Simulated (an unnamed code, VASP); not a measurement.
**Zr3Si: VASP beside the unnamed code**

```xyz
4
Lattice="4.3085 0.0000 0.0000 0.0000 4.3085 0.0000 0.0000 0.0000 4.3085" Properties=species:S:1:pos:R:3 pbc="T T T"
Zr    2.1542    0.0000    2.1542
Zr    2.1542    2.1542    0.0000
Zr    0.0000    2.1542    2.1542
Si    0.0000    0.0000    0.0000
```

Alike in both runs: functional PBE; k mesh 12 × 12 × 12; occupations gaussian, width 0.1 eV; no spin polarisation.

The unnamed code relaxed the structure, and its values are those at the end. VASP's run is a single point on that final structure, the one shown.

|  | VASP | unnamed code |
| --- | --- | --- |
| version | VASP 6.6.1 | unnamed code |
| potentials or method | VASP PAW PBE potentials, release 64 (Zr_sv, Si), cutoff 520 eV | scalar-relativistic, plane waves, PAW |
| valence electrons in the cell | 40 | 40 |

```csv
,VASP,unnamed code,unnamed code less VASP
gap on the k mesh at the Fermi level (eV),none,none,-
pressure (GPa),0.0,0.0,-0.04
```

A gap of «none» marks a metal or a gap that the smearing closes. The functional is the same, so the differences come from potentials, cutoffs and numerics.

Cost of the runs:

|  | VASP | unnamed code |
| --- | --- | --- |
| wall time | not given | 72 s |
| run on | 1 core | 1 thread |
| processor | Intel Xeon 6975P-C (Granite Rapids) | Intel Xeon at 2.5 GHz (Skylake/Cascade Lake) |
| launch command | `mpirun -np 1 vasp_std > vasp.out` | `dft run input.yaml --threads 1 --pin off --max-ram 2560MiB --backend cpu --events-out ev --progress --plain --runs-dir out` |

Each time is that of a single run on a host shared with other jobs, which can slow it. The unnamed code's time covers its whole relaxation, of 4 steps. The unnamed code was a development build.
